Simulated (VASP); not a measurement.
# NiCl2 in VASP: single point with r2SCAN

Aim: the single point of NiCl2 with r2SCAN.

Program: VASP 6.6.1. These are calculated values, not measurements. Logs are shortened: lines on timing, memory, paths and dates and some standing lists are left out, and cuts for length are marked.

### Step 1. The cell of the first run

The cell holds a slab with vacuum, 6 atoms: a = 6.000 Å, b = 3.511 Å, c = 17.496 Å, α = 90.00°, β = 90.00°, γ = 107.12°.

### Step 2. Single point, r2SCAN, collinear spin, antiferromagnetic start

Input file POSCAR:

```
NiCl2
1.0
   -6.0001150000      0.0000000000      0.0000000000
    1.0336080000      3.3553210000      0.0000000000
    0.0000000000      0.0000000000    -17.4957780000
Ni Cl
2 4
Direct
    0.0297530000      0.7242960000      0.9031260000
    0.1506680000      0.3713750000      0.7445140000
    0.3142030000      0.3418680000      0.8845610000
    0.3796190000      0.9147530000      0.6825480000
    0.7541270000      0.0721950000      0.9480510000
    0.7551350000      0.7081520000      0.7832620000
```

Input file INCAR.step1:

```
SYSTEM = NiCl2
  PREC = Accurate
  ENCUT = 520
  ISMEAR = 0
  SIGMA = 0.1
  LREAL = .False.
  LASPH = .True.
  NELM = 150
  ISPIN = 2
  MAGMOM = 2 -2 0 0 0 0
  LMAXMIX = 4
  GGA = PE
  ALGO = Normal
  EDIFF = 1E-4
  LWAVE = .True.
  LCHARG = .False.
```

Input file INCAR.step2:

```
SYSTEM = NiCl2
  PREC = Accurate
  ENCUT = 520
  EDIFF = 1E-7
  ISMEAR = -1
  SIGMA = 0.1
  LREAL = .False.
  LASPH = .True.
  NELM = 150
  ALGO = Normal
  ISIF = 2
  LWAVE = .False.
  LCHARG = .False.
  ISPIN = 2
  MAGMOM = 2 -2 0 0 0 0
  LORBIT = 10
  LMAXMIX = 4
  METAGGA = R2SCAN
  LMIXTAU = .True.
  ISTART = 1
```

Input file KPOINTS:

```
Automatic mesh
0
Gamma
  3 5 1
  0 0 0
```

Potentials or basis: VASP PAW PBE potentials, release 64 (Ni, Cl).

Started as:

```bash
$ cat potpaw_PBE.64/Ni/POTCAR potpaw_PBE.64/Cl/POTCAR > POTCAR
$ cp INCAR.step1 INCAR
$ mpirun -np 1 vasp_std > vasp.out
$ cp INCAR.step2 INCAR
$ mpirun -np 1 vasp_std > vasp.out
```

OUTCAR:

```text
SYSTEM = NiCl2
   PREC = Accurate
   ENCUT = 520
   EDIFF = 1E-7
   ISMEAR = -1
   LREAL = .False.
   LASPH = .True.
   NELM = 150
   ISIF = 2
   ISPIN = 2
   LORBIT = 10
   METAGGA = R2SCAN
   ISTART = 1

 ion  position               nearest neighbor table
   1  0.030  0.724  0.903-   3 2.35   5 2.46   3 2.48   5 2.52   6 2.66
   2  0.151  0.371  0.745-   4 2.27   4 2.63   3 2.65   6 2.87
   3  0.314  0.342  0.885-   1 2.35   1 2.48   2 2.65
   4  0.380  0.915  0.683-   2 2.27   2 2.63
   5  0.754  0.072  0.948-   1 2.46   1 2.52
   6  0.755  0.708  0.783-   1 2.66   2 2.87

  Warning from LATTYP: Monoclinic adjustment (A1->A3, A2->A1, A3->A2)!
  Warning from LATTYP: Got some problem with cell dimensions!
  Tried to take original basis but could not verify dimensions!
  LATTYP: Found a simple monoclinic cell.
 ALAT       =     3.5109150532
 B/A-ratio  =     4.9832530081
 C/A-ratio  =     1.7071601454
 COS(beta)  =    -0.2910542877

  Lattice vectors:

 A1 = (   1.0336080000,   3.3553210000,   0.0000000000)
 A2 = (   0.0000000000,   0.0000000000,  17.4957780000)
 A3 = (   4.9665070000,  -3.3553210000,   0.0000000000)

Analysis of symmetry for initial positions (statically):
=====================================================================
 Subroutine PRICEL returns:
 Original cell was already a primitive cell.

 Routine SETGRP: Setting up the symmetry group for a
 simple monoclinic supercell.

 Subroutine GETGRP returns: Found  1 space group operations
 (whereof  1 operations were pure point group operations)
 out of a pool of  4 trial point group operations.

The static configuration has the point symmetry C_1 .

Analysis of symmetry for dynamics (positions and initial velocities):
=====================================================================
 Subroutine PRICEL returns:
 Original cell was already a primitive cell.

 Routine SETGRP: Setting up the symmetry group for a
 simple monoclinic supercell.

 Subroutine GETGRP returns: Found  1 space group operations
 (whereof  1 operations were pure point group operations)
 out of a pool of  4 trial point group operations.

The dynamic configuration has the point symmetry C_1 .

Analysis of structural, dynamic, and magnetic symmetry:
=====================================================================
 Subroutine PRICEL returns:
 Original cell was already a primitive cell.

 Routine SETGRP: Setting up the symmetry group for a
 simple monoclinic supercell.

 Subroutine GETGRP returns: Found  1 space group operations
 (whereof  1 operations were pure point group operations)
 out of a pool of  4 trial point group operations.

The overall configuration has the point symmetry C_1 .

 Subroutine INISYM returns: Found  1 space group operations
 (whereof  1 operations are pure point group operations),
 and found     1 'primitive' translations

----------------------------------------------------------------------------------------

                                     Primitive cell

  volume of cell :     352.2305

  direct lattice vectors                    reciprocal lattice vectors
    -6.000115000  0.000000000  0.000000000    -0.166663472  0.051340750  0.000000000
     1.033608000  3.355321000  0.000000000     0.000000000  0.298034078  0.000000000
     0.000000000  0.000000000-17.495778000     0.000000000  0.000000000 -0.057156647

  length of vectors
     6.000115000  3.510915053 17.495778000     0.174392046  0.298034078  0.057156647

  position of ions in fractional coordinates (direct lattice)
     0.029753000  0.724296000  0.903126000
     0.150668000  0.371375000  0.744514000
     0.314203000  0.341868000  0.884561000
     0.379619000  0.914753000  0.682548000
     0.754127000  0.072195000  0.948051000
     0.755135000  0.708152000  0.783262000

  ion indices of the primitive-cell ions
   primitive index   ion index
                 1           1
                 2           2
                 3           3
                 4           4
                 5           5
                 6           6

----------------------------------------------------------------------------------------

 KPOINTS: Automatic mesh

Automatic generation of k-mesh.
 Grid dimensions read from file:
 generate k-points for:    3    5    1

 Generating k-lattice:

  Cartesian coordinates                     Fractional coordinates (reciprocal lattice)
    -0.055554491  0.017113583  0.000000000     0.333333333 -0.000000000  0.000000000
     0.000000000  0.059606816  0.000000000     0.000000000  0.200000000  0.000000000
     0.000000000  0.000000000 -0.057156647     0.000000000  0.000000000  1.000000000

  Length of vectors
     0.058130682  0.059606816  0.057156647

  Shift w.r.t. Gamma in fractional coordinates (k-lattice)
     0.000000000  0.000000000  0.000000000

 Subroutine IBZKPT returns following result:
 ===========================================

 Found      8 irreducible k-points:

 Following reciprocal coordinates:
            Coordinates               Weight
  0.000000  0.000000  0.000000      1.000000
  0.333333  0.000000  0.000000      2.000000
  0.000000  0.200000  0.000000      2.000000
  0.333333  0.200000  0.000000      2.000000
 -0.333333  0.200000  0.000000      2.000000
  0.000000  0.400000  0.000000      2.000000
  0.333333  0.400000  0.000000      2.000000
 -0.333333  0.400000  0.000000      2.000000
   k-points           NKPTS =      8   k-points in BZ     NKDIM =      8   number of bands    NBANDS=     28
   number of dos      NEDOS =    301   number of ions     NIONS =      6
   total plane-waves  NPLWV = 188160
   dimension x,y,z NGX =    48 NGY =   28 NGZ =  140
   dimension x,y,z NGXF=    96 NGYF=   56 NGZF=  280
   ions per type =               2   4
   NGX,Y,Z   is equivalent  to a cutoff of  13.30, 13.26, 13.30 a.u.
   NGXF,Y,Z  is equivalent  to a cutoff of  26.60, 26.52, 26.61 a.u.
 SYSTEM =  NiCl2
   PREC   = accura    normal or accurate (medium, high low for compatibility)
   ISTART =      1    job   : 0-new  1-cont  2-samecut
   ICHARG =      0    charge: 1-file 2-atom 10-const
   ISPIN  =      2    spin polarized calculation?
   LNONCOLLINEAR =      F non collinear calculations
   LSORBIT =      F    spin-orbit coupling
   LASPH  =      T    aspherical Exc in radial PAW
   ENCUT  =  520.0 eV  38.22 Ry    6.18 a.u.  11.16  6.53 32.53*2*pi/ulx,y,z
   NELM   =    150;   NELMIN=  2; NELMDL=  0     # of ELM steps
   EDIFF  = 0.1E-06   stopping-criterion for ELM
   LREAL  =      F    real-space projection
   EDIFFG = 0.1E-05   stopping-criterion for IOM
   NSW    =      0    number of steps for IOM
   IBRION =     -1    ionic relax: 0-MD 1-quasi-New 2-CG
   NFREE  =      0    steps in history (QN), initial steepest desc. (CG)
   ISIF   =      2    stress and relaxation
   ISYM   =      2    0-nonsym 1-usesym 2-fastsym
   POTIM  = 0.5000    time-step for ionic-motion
   TEBEG  =    0.0;   TEEND  =   0.0 temperature during run
   PSTRESS=    0.0 pullay stress
   NELECT =      48.0000    total number of electrons
   NUPDOWN=      -1.0000    fix difference up-down
   EMIN   =  10.00;   EMAX   =-10.00  energy-range for DOS
   EFERMI =   0.00;   METHOD = LEGACY
   ISMEAR =    -1;   SIGMA  =   0.10  broadening in eV -4-tet -1-fermi 0-gaus
   EFERMI_NEDOS =   21; number of points for ismear=-14 and -15
   IALGO  =     38    algorithm
   IMIX   =      4    mixing-type and parameters
     AMIX     =   0.40;   BMIX     =  1.00
     AMIX_MAG =   1.60;   BMIX_MAG =  1.00
  volume/ion in A,a.u.               =      58.71       396.16
  Fermi-wavevector in a.u.,A,eV,Ry     =   0.842454  1.592008  9.656449  0.709729
  Thomas-Fermi vector in A             =   1.957163
   LORBIT       =     10    0 simple, 1 ext, 2 COOP (PROOUT), +10 PAW based schemes
   METAGGA = R2SCAN    functional components
   LHFCALC =     F    Hartree Fock is set to
   AEXX    =    0.0000 exact exchange contribution
   IVDW    =     0    specifies the selected vdW correction
   LEPSILON=     F    determine dielectric tensor
   LRPA    =     F    only Hartree local field effects (RPA)
 spin polarized calculation
  energy-cutoff  :      520.00
  volume of cell :      352.23
 maximum number of plane-waves:      9516
 NGX is ok and might be reduce to    48
   NGX = 23   NGY = 13   NGZ = 65

 number of electron      47.9999997 magnetization      -0.0002016

 number of electron      47.9999997 magnetization       0.0061832

 Free energy of the ion-electron system (eV)
  ---------------------------------------------------
  ext. energy  EPLUGINS =         0.00000000
  ---------------------------------------------------
  free energy    TOTEN  =       -51.14515604 eV

  energy without entropy =      -51.13124529  energy(sigma->0) =      -51.13820067

 E-fermi :  -3.4993     XC(G=0):  -3.9993

 val. band max:       -3.8054427270   @ k =   0.3333   0.0000   0.0000
 cond. band min:      -3.0956691592   @ k =  -0.3333   0.4000   0.0000
 fundamental gap:      0.7097735678
 Fermi energy:        -3.4993490852

 spin component 1

 k-point     1 :       0.0000    0.0000    0.0000
  band No.  band energies     occupation
      1     -19.3701      1.00000
      2     -18.6221      1.00000
      3     -17.9403      1.00000
      4     -17.6399      1.00000
      5      -8.6155      1.00000
      6      -8.1218      1.00000
[... 20 lines left out ...]
     27      -0.1259      0.00000
     28       1.3585      0.00000

 k-point     2 :       0.3333    0.0000    0.0000
  band No.  band energies     occupation
      1     -19.2976      1.00000
      2     -18.5964      1.00000
      3     -18.0582      1.00000
      4     -17.6644      1.00000
      5      -8.2682      1.00000
      6      -8.0905      1.00000
[... 178 lines left out ...]
 k-point     8 :      -0.3333    0.4000    0.0000
  band No.  band energies     occupation
      1     -19.0248      1.00000
      2     -18.3074      1.00000
      3     -17.7254      1.00000
      4     -17.5123      1.00000
      5      -8.5786      1.00000
      6      -8.0076      1.00000
[... 20 lines left out ...]
     27       0.6549      0.00000
     28       1.7016      0.00000
 Fermi energy:        -3.4993490852

 spin component 2

 k-point     1 :       0.0000    0.0000    0.0000
  band No.  band energies     occupation
      1     -19.3117      1.00000
      2     -18.8245      1.00000
      3     -17.8848      1.00000
      4     -17.4741      1.00000
      5      -8.5185      1.00000
      6      -8.4081      1.00000
[... 20 lines left out ...]
     27      -0.3653      0.00000
     28       1.5483      0.00000

 k-point     2 :       0.3333    0.0000    0.0000
  band No.  band energies     occupation
      1     -19.2415      1.00000
      2     -18.8067      1.00000
      3     -17.9861      1.00000
      4     -17.5055      1.00000
      5      -8.4718      1.00000
      6      -8.3336      1.00000
[... 178 lines left out ...]
 k-point     8 :      -0.3333    0.4000    0.0000
  band No.  band energies     occupation
      1     -18.9613      1.00000
      2     -18.5413      1.00000
      3     -17.6717      1.00000
      4     -17.3103      1.00000
      5      -8.5167      1.00000
      6      -8.3821      1.00000
[... 20 lines left out ...]
     27       0.2619      0.00000
     28       2.0316      0.00000

------------------------ aborting loop because EDIFF is reached ----------------------------------------

  FORCE on cell =-STRESS in cart. coord.  units (eV):
  Direction    XX          YY          ZZ          XY          YZ          ZX
  --------------------------------------------------------------------------------------
  -------------------------------------------------------------------------------------
  Total       -8.5579233     -5.6452953     -2.9632657      0.0931809     -1.2697602      1.0926939
  in kB      -38.9271012    -25.6785406    -13.4788941      0.4238482     -5.7757100      4.9702953
  external PRESSURE =     -26.0281786 kB  Pullay stress =       0.0000000 kB

 VOLUME and BASIS-vectors are now :
 -----------------------------------------------------------------------------
  energy-cutoff  :      520.00
  volume of cell :      352.23
      direct lattice vectors                 reciprocal lattice vectors
    -6.000115000  0.000000000  0.000000000    -0.166663472  0.051340750  0.000000000
     1.033608000  3.355321000  0.000000000     0.000000000  0.298034078  0.000000000
     0.000000000  0.000000000-17.495778000     0.000000000  0.000000000 -0.057156647

 POSITION                                       TOTAL-FORCE (eV/Angst)
 -----------------------------------------------------------------------------------
      0.57012      2.43025    -15.80089         1.568943     -0.493814     -0.016735
     -0.52017      1.24608    -13.02585        -0.163421     -0.609089     -0.252620
     -1.53190      1.14708    -15.47608         1.529596     -0.146859      0.908784
     -1.33226      3.06929    -11.94171         1.612081     -0.060818     -0.749307
     -4.45023      0.24224    -16.58689        -1.514751      0.709203     -0.061882
     -3.79895      2.37608    -13.70378        -3.032447      0.601376      0.171761
 -----------------------------------------------------------------------------------
    total drift:                               -0.003625      0.007236      0.000265

  FREE ENERGIE OF THE ION-ELECTRON SYSTEM (eV)
  ---------------------------------------------------
  free  energy   TOTEN  =       -51.1451560446 eV

  energy  without entropy=      -51.1312452902  energy(sigma->0) =      -51.13820067

 total charge

# of ion       s       p       d       tot
------------------------------------------
    1        0.300   0.274   8.087   8.661
    2        0.280   0.214   8.060   8.554
    3        1.616   3.492   0.000   5.108
    4        1.611   3.495   0.000   5.107
    5        1.610   3.510   0.000   5.120
    6        1.620   3.456   0.000   5.075
--------------------------------------------------
tot          7.038  14.441  16.147  37.626

 magnetization (x)

# of ion       s       p       d       tot
------------------------------------------
    1        0.009   0.003   1.566   1.579
    2       -0.013  -0.007  -1.599  -1.618
    3        0.003   0.029   0.000   0.032
    4       -0.005  -0.129   0.000  -0.134
    5        0.007   0.134   0.000   0.141
    6        0.001   0.002   0.000   0.003
--------------------------------------------------
tot          0.001   0.033  -0.032   0.002
```

Run time: 25 min. Hardware: 1 thread of AMD EPYC 9R14 (Zen 4), shared host; peak memory 0.74 GiB.

Results:

```
Free energy                                           : -51.1452 eV
Largest force                                         : 3.096 eV/Å
Band gap on the k mesh                                : 0.71 eV (least direct gap 0.77 eV)
Net moment                                            : 0.01 μB per cell
Site moments                                          : Ni +1.58, -1.62; Cl +0.03, -0.13, +0.14, +0.00 μB
Valence electrons inside the program's atomic spheres : Ni 8.66, 8.55; Cl 5.11, 5.12, 5.08 (each value once)
```

Forces in eV/Å, atoms in the order of the input:
```
Ni   1.569 -0.494 -0.017
Ni  -0.163 -0.609 -0.253
Cl   1.530 -0.147  0.909
Cl   1.612 -0.061 -0.749
Cl  -1.515  0.709 -0.062
Cl  -3.032  0.601  0.172
```

Levels at points of the mesh, in eV from the valence-band top:
Spin up:
| k point | band 21 | band 22 | band 23 | band 24 | band 25 | band 26 | band 27 | band 28 |
| --- | --- | --- | --- | --- | --- | --- | --- | --- |
| (0.00, 0.00, 0.00) | -0.85 | -0.52 | -0.40 | -0.16 | 0.79 | 1.14 | 3.68 | 5.16 |
Spin down:
| k point | band 21 | band 22 | band 23 | band 24 | band 25 | band 26 | band 27 | band 28 |
| --- | --- | --- | --- | --- | --- | --- | --- | --- |
| (0.00, 0.00, 0.00) | -0.90 | -0.78 | -0.56 | -0.23 | 1.43 | 2.06 | 3.44 | 5.35 |

Caveat: there is no dipole correction, which matters where the two faces differ; the PAW data sets were made with another functional, which shifts forces and pressure a little.
